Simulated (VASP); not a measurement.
# PtSe2 (P-3m1) in VASP: single point with PBEsol

Aim: the single point of PtSe2 with PBEsol.

Everything below comes from runs of VASP 6.6.1. Logs are shortened: lines on timing, memory, paths and dates and some standing lists are left out, and cuts for length are marked.

**1. The cell of the first run**

It takes space group P-3m1 (No. 164, trigonal). The conventional cell has a = 3.724 Å, b = 3.724 Å, c = 5.062 Å, α = 90.00°, β = 90.00°, γ = 120.00°. Pt (site symmetry -3m) has 6 Se at 2.49 Å within 3.3 Å. Se (site symmetry 3m) has 3 Pt at 2.49 Å and 6 Se at 3.32 Å within 3.4 Å.

**2. Single point, PBEsol**

File INCAR:

```
PREC = Accurate ; ENCUT = 500
EDIFF = 1E-6 ; ISMEAR = 0
SIGMA = 0.05 ; LREAL = F
LASPH = T ; NELM = 120
ALGO = Normal ; ISIF = 2
LWAVE = F ; LCHARG = F
GGA = PS ; NBANDS = 18
GGA_COMPAT = F
```

File KPOINTS:

```
regular mesh
0
Gamma
  8 8 5
```

File POSCAR:

```
PtSe2
1.0
    3.7240000000      0.0000000000      0.0000000000
   -1.8620000000      3.2250786000      0.0000000000
    0.0000000000      0.0000000000      5.0620000000
Pt Se
1 2
Direct
    0.0000000000      0.0000000000      0.0000000000
    0.3333333333      0.6666666667      0.2500000000
    0.6666666667      0.3333333333      0.7500000000
```

Potentials or basis: VASP PAW PBE potentials, release 64 (Pt, Se).

Command:

```
$ cat potpaw_PBE.64/Pt/POTCAR potpaw_PBE.64/Se/POTCAR > POTCAR
$ mpirun -np 1 vasp_std > vasp.out
```

OUTCAR:

```text
PREC = Accurate
   ENCUT = 500
   EDIFF = 1E-6
   ISMEAR = 0
   LREAL = F
   LASPH = T
   NELM = 120
   ISIF = 2
   GGA = PS

 ion  position               nearest neighbor table
   1  0.000  0.000  0.000-   2 2.49   3 2.49   3 2.49   2 2.49   3 2.49   2 2.49
   2  0.333  0.667  0.250-   1 2.49   1 2.49   1 2.49
   3  0.667  0.333  0.750-   1 2.49   1 2.49   1 2.49

  LATTYP: Found a hexagonal cell.
 ALAT       =     3.7240000000
 C/A-ratio  =     1.3592910849

  Lattice vectors:

 A1 = (   3.7240000000,   0.0000000000,   0.0000000000)
 A2 = (  -1.8620000000,   3.2250786000,   0.0000000000)
 A3 = (   0.0000000000,   0.0000000000,   5.0620000000)

Analysis of symmetry for initial positions (statically):
=====================================================================
 Subroutine PRICEL returns:
 Original cell was already a primitive cell.

 Routine SETGRP: Setting up the symmetry group for a
 hexagonal supercell.

 Subroutine GETGRP returns: Found 12 space group operations
 (whereof 12 operations were pure point group operations)
 out of a pool of 24 trial point group operations.

The static configuration has the point symmetry D_3d.

Analysis of symmetry for dynamics (positions and initial velocities):
=====================================================================
 Subroutine PRICEL returns:
 Original cell was already a primitive cell.

 Routine SETGRP: Setting up the symmetry group for a
 hexagonal supercell.

 Subroutine GETGRP returns: Found 12 space group operations
 (whereof 12 operations were pure point group operations)
 out of a pool of 24 trial point group operations.

The dynamic configuration has the point symmetry D_3d.

 Subroutine INISYM returns: Found 12 space group operations
 (whereof 12 operations are pure point group operations),
 and found     1 'primitive' translations

----------------------------------------------------------------------------------------

                                     Primitive cell

  volume of cell :      60.7956

  direct lattice vectors                    reciprocal lattice vectors
     3.724000000  0.000000000  0.000000000     0.268528464  0.155034981  0.000000000
    -1.862000000  3.225078600  0.000000000     0.000000000  0.310069962  0.000000000
     0.000000000  0.000000000  5.062000000     0.000000000  0.000000000  0.197550375

  length of vectors
     3.724000000  3.723999997  5.062000000     0.310069962  0.310069962  0.197550375

  position of ions in fractional coordinates (direct lattice)
     0.000000000  0.000000000  0.000000000
     0.333333333  0.666666667  0.250000000
     0.666666667  0.333333333  0.750000000

  ion indices of the primitive-cell ions
   primitive index   ion index
                 1           1
                 2           2
                 3           3

----------------------------------------------------------------------------------------

 KPOINTS: regular mesh

Automatic generation of k-mesh.
 Grid dimensions read from file:
 generate k-points for:    8    8    5

 Generating k-lattice:

  Cartesian coordinates                     Fractional coordinates (reciprocal lattice)
     0.033566058  0.019379373  0.000000000     0.125000000  0.000000000  0.000000000
     0.000000000  0.038758745  0.000000000     0.000000000  0.125000000  0.000000000
     0.000000000  0.000000000  0.039510075     0.000000000  0.000000000  0.200000000

  Length of vectors
     0.038758745  0.038758745  0.039510075

  Shift w.r.t. Gamma in fractional coordinates (k-lattice)
     0.000000000  0.000000000  0.000000000

 Subroutine IBZKPT returns following result:
 ===========================================

 Found     40 irreducible k-points:

 Following reciprocal coordinates:
            Coordinates               Weight
  0.000000  0.000000  0.000000      1.000000
  0.125000 -0.000000  0.000000      6.000000
  0.250000 -0.000000  0.000000      6.000000
  0.375000  0.000000  0.000000      6.000000
  0.500000 -0.000000  0.000000      3.000000
  0.125000  0.125000  0.000000      6.000000
[... 16 lines left out ...]
 -0.125000  0.500000  0.200000     12.000000
  0.250000  0.250000  0.200000     12.000000
 [... further k-points ...]
   k-points           NKPTS =     40   k-points in BZ     NKDIM =     40   number of bands    NBANDS=     18
   number of dos      NEDOS =    301   number of ions     NIONS =      3
   total plane-waves  NPLWV =  31360
   dimension x,y,z NGX =    28 NGY =   28 NGZ =   40
   dimension x,y,z NGXF=    56 NGYF=   56 NGZF=   80
   ions per type =               1   2
   NGX,Y,Z   is equivalent  to a cutoff of  12.50, 12.50, 13.14 a.u.
   NGXF,Y,Z  is equivalent  to a cutoff of  25.00, 25.00, 26.27 a.u.
 SYSTEM =  unknown system
   PREC   = accura    normal or accurate (medium, high low for compatibility)
   ISTART =      0    job   : 0-new  1-cont  2-samecut
   ICHARG =      2    charge: 1-file 2-atom 10-const
   ISPIN  =      1    spin polarized calculation?
   LNONCOLLINEAR =      F non collinear calculations
   LSORBIT =      F    spin-orbit coupling
   LASPH  =      T    aspherical Exc in radial PAW
   ENCUT  =  500.0 eV  36.75 Ry    6.06 a.u.   6.79  6.79  9.23*2*pi/ulx,y,z
   NELM   =    120;   NELMIN=  2; NELMDL= -5     # of ELM steps
   EDIFF  = 0.1E-05   stopping-criterion for ELM
   LREAL  =      F    real-space projection
   EDIFFG = 0.1E-04   stopping-criterion for IOM
   NSW    =      0    number of steps for IOM
   IBRION =     -1    ionic relax: 0-MD 1-quasi-New 2-CG
   NFREE  =      0    steps in history (QN), initial steepest desc. (CG)
   ISIF   =      2    stress and relaxation
   ISYM   =      2    0-nonsym 1-usesym 2-fastsym
   POTIM  = 0.5000    time-step for ionic-motion
   TEBEG  =    0.0;   TEEND  =   0.0 temperature during run
   PSTRESS=    0.0 pullay stress
   NELECT =      22.0000    total number of electrons
   NUPDOWN=      -1.0000    fix difference up-down
   EMIN   =  10.00;   EMAX   =-10.00  energy-range for DOS
   EFERMI =   0.00;   METHOD = LEGACY
   ISMEAR =     0;   SIGMA  =   0.05  broadening in eV -4-tet -1-fermi 0-gaus
   EFERMI_NEDOS =   21; number of points for ismear=-14 and -15
   IALGO  =     38    algorithm
   IMIX   =      4    mixing-type and parameters
     AMIX     =   0.40;   BMIX     =  1.00
     AMIX_MAG =   1.60;   BMIX_MAG =  1.00
  volume/ion in A,a.u.               =      20.27       136.76
  Fermi-wavevector in a.u.,A,eV,Ry     =   1.166608  2.204570 18.517184  1.360975
  Thomas-Fermi vector in A             =   2.303119
   LORBIT       =      0    0 simple, 1 ext, 2 COOP (PROOUT), +10 PAW based schemes
   GGA     = PS    functional components
   LHFCALC =     F    Hartree Fock is set to
   AEXX    =    0.0000 exact exchange contribution
   IVDW    =     0    specifies the selected vdW correction
   LEPSILON=     F    determine dielectric tensor
   LRPA    =     F    only Hartree local field effects (RPA)
 non-spin polarized calculation
 Gauss-broadening in eV      SIGMA  =   0.05
  energy-cutoff  :      500.00
  volume of cell :       60.80
 maximum number of plane-waves:      1556
 NGX is ok and might be reduce to    28

 number of electron      21.9999999 magnetization

 Free energy of the ion-electron system (eV)
  ---------------------------------------------------
  ext. energy  EPLUGINS =         0.00000000
  ---------------------------------------------------
  free energy    TOTEN  =       -15.88514964 eV

  energy without entropy =      -15.88342445  energy(sigma->0) =      -15.88428704

 E-fermi :   6.4565     XC(G=0): -10.8045

 val. band max:        6.4553967969   @ k =   0.0000   0.1250   0.2000
 cond. band min:       6.4827569862   @ k =   0.3750   0.2500   0.0000
 fundamental gap:      0.0273601893
 Fermi energy:         6.4564673995

 k-point     1 :       0.0000    0.0000    0.0000
  band No.  band energies     occupation
      1      -9.3385      2.00000
      2      -6.4910      2.00000
      3      -0.8333      2.00000
      4      -0.1157      2.00000
      5      -0.1157      2.00000
      6       2.3617      2.00000
[... 10 lines left out ...]
     17      13.6114      0.00000
     18      18.0869      0.00000

 k-point     2 :       0.1250   -0.0000    0.0000
  band No.  band energies     occupation
      1      -9.1628      2.00000
      2      -6.5693      2.00000
      3      -0.6263      2.00000
      4      -0.0037      2.00000
      5       0.0094      2.00000
      6       2.1061      2.00000
[... 10 lines left out ...]
     17      14.1695      0.00000
     18      16.0733      0.00000

 k-point     3 :       0.2500   -0.0000    0.0000
  band No.  band energies     occupation
      1      -8.6771      2.00000
      2      -6.7698      2.00000
      3      -0.1247      2.00000
      4       0.2675      2.00000
      5       0.3834      2.00000
      6       1.1483      2.00000
[... 10 lines left out ...]
     17      14.5393      0.00000
     18      14.6944      0.00000

 k-point     4 :       0.3750    0.0000    0.0000
  band No.  band energies     occupation
      1      -8.0232      2.00000
      2      -7.0429      2.00000
      3      -0.4902      2.00000
      4       0.4953      2.00000
      5       0.7475      2.00000
      6       1.3252      2.00000
[... 10 lines left out ...]
     17      13.9910      0.00000
     18      15.8133      0.00000

 k-point     5 :       0.5000   -0.0000    0.0000
  band No.  band energies     occupation
      1      -7.4756      2.00000
      2      -7.3917      2.00000
      3      -0.9924      2.00000
      4       0.5553      2.00000
      5       1.0440      2.00000
      6       2.1207      2.00000
[... 10 lines left out ...]
     17      13.6787      0.00000
     18      17.6090      0.00000

 k-point     6 :       0.1250    0.1250    0.0000
  band No.  band energies     occupation
      1      -8.8316      2.00000
      2      -6.7060      2.00000
      3      -0.2500      2.00000
      4       0.2006      2.00000
      5       0.2281      2.00000
      6       1.6563      2.00000
[... 10 lines left out ...]
     17      14.6140      0.00000
     18      15.1519      0.00000

 k-point     7 :       0.2500    0.1250    0.0000
  band No.  band energies     occupation
      1      -8.2596      2.00000
      2      -6.9235      2.00000
      3       0.0725      2.00000
      4       0.2587      2.00000
      5       0.7121      2.00000
      6       0.8811      2.00000
[... 10 lines left out ...]
     17      14.1725      0.00000
     18      15.3773      0.00000

 k-point     8 :       0.3750    0.1250    0.0000
  band No.  band energies     occupation
      1      -7.6511      2.00000
      2      -7.2005      2.00000
      3      -0.7512      2.00000
      4       0.3943      2.00000
      5       1.0474      2.00000
      6       1.5181      2.00000
[... 10 lines left out ...]
     17      15.1765      0.00000
     18      16.0199      0.00000
[... 229 lines left out ...]
     17      14.0378      0.00000
     18      15.3319      0.00000

 k-point    20 :       0.2500    0.1250    0.2000
  band No.  band energies     occupation
      1      -8.1257      2.00000
      2      -7.0983      2.00000
      3      -0.0521      2.00000
      4       0.2303      2.00000
      5       0.5887      2.00000
      6       1.3917      2.00000
[... 10 lines left out ...]
     17      14.8093      0.00000
     18      14.9790      0.00000

 k-point    21 :      -0.1250    0.3750    0.2000
  band No.  band energies     occupation
      1      -8.1781      2.00000
      2      -7.0037      2.00000
      3      -0.3833      2.00000
      4       0.1117      2.00000
      5       0.5905      2.00000
      6       1.3185      2.00000
[... 10 lines left out ...]
     17      14.3615      0.00000
     18      15.9596      0.00000

 k-point    22 :       0.3750    0.1250    0.2000
  band No.  band energies     occupation
      1      -7.5158      2.00000
      2      -7.3258      2.00000
      3      -0.7661      2.00000
      4       0.3443      2.00000
      5       1.1829      2.00000
      6       1.2061      2.00000
[... 10 lines left out ...]
     17      15.3623      0.00000
     18      15.9035      0.00000

 k-point    23 :      -0.1250    0.5000    0.2000
  band No.  band energies     occupation
      1      -7.6763      2.00000
      2      -7.1290      2.00000
      3      -0.9223      2.00000
      4       0.1872      2.00000
      5       0.7542      2.00000
      6       1.8944      2.00000
[... 10 lines left out ...]
     17      15.5947      0.00000
     18      16.2469      0.00000

 k-point    24 :       0.2500    0.2500    0.2000
  band No.  band energies     occupation
      1      -7.6681      2.00000
      2      -7.1528      2.00000
      3      -0.3900      2.00000
      4       0.0876      2.00000
      5       0.5764      2.00000
      6       1.3809      2.00000
[... 10 lines left out ...]
     17      14.7707      0.00000
     18      15.3653      0.00000

 [... further k-points ...]

------------------------ aborting loop because EDIFF is reached ----------------------------------------

  FORCE on cell =-STRESS in cart. coord.  units (eV):
  Direction    XX          YY          ZZ          XY          YZ          ZX
  --------------------------------------------------------------------------------------
  -------------------------------------------------------------------------------------
  Total        1.0204320      1.0204320      0.4901954      0.0000000     -0.0000000     -0.0000000
  in kB       26.8919652     26.8919652     12.9183681      0.0000000     -0.0000000     -0.0000000
  external PRESSURE =      22.2340995 kB  Pullay stress =       0.0000000 kB

 VOLUME and BASIS-vectors are now :
 -----------------------------------------------------------------------------
  energy-cutoff  :      500.00
  volume of cell :       60.80
      direct lattice vectors                 reciprocal lattice vectors
     3.724000000  0.000000000  0.000000000     0.268528464  0.155034981  0.000000000
    -1.862000000  3.225078600  0.000000000     0.000000000  0.310069962  0.000000000
     0.000000000  0.000000000  5.062000000     0.000000000  0.000000000  0.197550375

 POSITION                                       TOTAL-FORCE (eV/Angst)
 -----------------------------------------------------------------------------------
      0.00000      0.00000      0.00000         0.000000      0.000000      0.000000
     -0.00000      2.15005      1.26550        -0.000000      0.000000      0.351452
      1.86200      1.07503      3.79650         0.000000      0.000000     -0.351452
 -----------------------------------------------------------------------------------
    total drift:                               -0.000000     -0.000000     -0.000000

  FREE ENERGIE OF THE ION-ELECTRON SYSTEM (eV)
  ---------------------------------------------------
  free  energy   TOTEN  =       -15.8851496391 eV

  energy  without entropy=      -15.8834244472  energy(sigma->0) =      -15.88428704
```

It took 25 s on 1 thread of Intel Xeon 8481C, shared host; peak memory 0.2 GiB.

Results:

| Item | Value |
| --- | --- |
| Free energy | -15.8851 eV |
| Pressure | 2.2 GPa |
| Largest force | 0.351 eV/Å |
| Band gap on the k mesh | zero (bands 11 and 12 overlap by 0.33 eV) |

Forces in eV/Å, atoms in the order of the input:
```
Pt   0.000  0.000  0.000
Se   0.000  0.000  0.351
Se   0.000  0.000 -0.351
```

Caveat: the PAW data sets were made with another functional, which shifts forces and pressure a little; spin-orbit coupling is left out, which moves the levels of the heavy elements.

The gap in the log of VASP goes by the Fermi energy; the results here count the filled bands.